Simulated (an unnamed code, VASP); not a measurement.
Co in VASP and in the unnamed code

Contents of INCAR:

```
SYSTEM = Co
PREC = Accurate ; ENCUT = 690
EDIFF = 1E-6 ; ISMEAR = -1
SIGMA = 0.05 ; LREAL = .False.
LASPH = .True. ; NELM = 200
ALGO = Normal ; ISIF = 2
LWAVE = .False. ; LCHARG = .False.
ISPIN = 2 ; MAGMOM = 1.673
LORBIT = 11 ; LMAXMIX = 4
GGA = PS ; NBANDS = 18
GGA_COMPAT = .False.
```

The input KPOINTS:

```
regular mesh
0
Gamma
  17 17 17
  0 0 0
```

The input POSCAR:

```
Co
1.0
    0.0000000000      1.7114230990      1.7114230990
    1.7114230990      0.0000000000      1.7114230990
    1.7114230990      1.7114230990      0.0000000000
Co
1
Direct
    0.0000000000      0.0000000000      0.0000000000
```

Input for the unnamed code:

```yaml
crystal:
  lattice:
    - [0.0, 1.711423099, 1.711423099]
    - [1.711423099, 0.0, 1.711423099]
    - [1.711423099, 1.711423099, 0.0]
  atoms:
    - { symbol: Co, position: [0.0, 0.0, 0.0], spin: 1.673 }
hamiltonian:
  xc: pbesol
  pseudopotentials:
    kind: paw
    paw:
      Co: "pseudopotentials/Co.paw"
basis:
  ecutwfc: 420
  fft_grid_basis: typed
kpoints:
  mp_grid: { grid: [17, 17, 17], shift: [0, 0, 0] }
magnetization:
  spin_polarized: true
scf:
  occupations: { method: fermi_dirac, width: 0.05 }
  lower_state_search: "off"
output:
  stress: true
  write_density: true
  write_potential: true
  elf: true
  volumetric_format: npy
```

Alike in both runs: task single point; functional PBEsol; k mesh 17 × 17 × 17; occupations fermi-dirac, width 0.05 eV; collinear spin.

|  | VASP | unnamed code |
| --- | --- | --- |
| version | VASP 6.6.1 | unnamed code |
| potentials or method | VASP PAW PBE potentials, release 64 (Co_sv) | plane waves (420 eV) with PAW, scalar-relativistic |
| plane-wave cutoff (eV) | 690 | 420 |
| valence electrons in the cell | 17 | 17 |

The unnamed code gave:

| Property | Result |
| --- | --- |
| pressure (GPa) | 10.0 |
| net moment per atom (μB) | 1.57 |
| size of the moment on the site where the two differ most (μB) | 1.62 |

Q: Which values does VASP return?

A: Pressure (GPa): 8.0; net moment per atom (μB): 1.56; size of the moment on the site where the two differ most (μB): 1.61.

VASP's potentials were made for PBE, not for PBEsol, and the unnamed code warns of the same on its side. Site moments also hang on the region over which each program counts them.
